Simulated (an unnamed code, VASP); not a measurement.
## GaP4 in VASP and in the unnamed code

```
CELL_PARAMETERS angstrom
9.00364 0.00000 0.00000
0.00000 9.00364 0.00000
0.00000 0.00000 9.00364
ATOMIC_POSITIONS crystal
Ga 0.00000 0.00000 0.00000
Ga 0.50000 0.50000 0.50000
P 0.31197 0.31197 0.31197
P 0.68803 0.68803 0.31197
P 0.68803 0.31197 0.68803
P 0.31197 0.68803 0.68803
P 0.81197 0.81197 0.18803
P 0.18803 0.18803 0.18803
P 0.81197 0.18803 0.81197
P 0.18803 0.81197 0.81197
```

Alike in both runs: functional PBE; k mesh 4 × 4 × 4; occupations gaussian, width 0.1 eV; no spin polarisation.

The unnamed code relaxed the structure, and its values are those at the end. VASP's run is a single point on that final structure, the one shown.

|  | VASP | unnamed code |
| --- | --- | --- |
| version | VASP 6.6.1 | unnamed code |
| potentials or method | VASP PAW PBE potentials, release 64 (Ga_d, P) | scalar-relativistic, plane waves, PAW |
| plane-wave cutoff (eV) | 520 | 420 |
| valence electrons in the cell | 66 | 66 |

```csv
,VASP,unnamed code,unnamed code less VASP
gap on the k mesh at the Fermi level (eV),none,none,-
pressure (GPa),0.0,0.1,+0.05
rms of the force components (eV/Å),0.017,0.030,+0.0130
```

A gap of «none» marks a metal or a gap that the smearing closes. With one functional, cell and mesh, what is left measures potentials, basis and numerics.

How long it took:

|  | VASP | unnamed code |
| --- | --- | --- |
| wall time | not given | 5.7 min |
| run on | 1 core | 1 thread |
| processor | Intel Xeon Platinum 8488C (Sapphire Rapids) | Arm Neoverse V1 |
| launch command | `mpirun -np 1 vasp_std > vasp.out` | `dft run input.yaml --threads 1 --pin off --max-ram 2560MiB --backend cpu --events-out ev --progress --plain --runs-dir out` |

Each time is that of a single run on a shared host, so it is rough. The unnamed code's time covers its whole relaxation, of 23 steps. The unnamed code was a development build. These times show the scale of the cost.
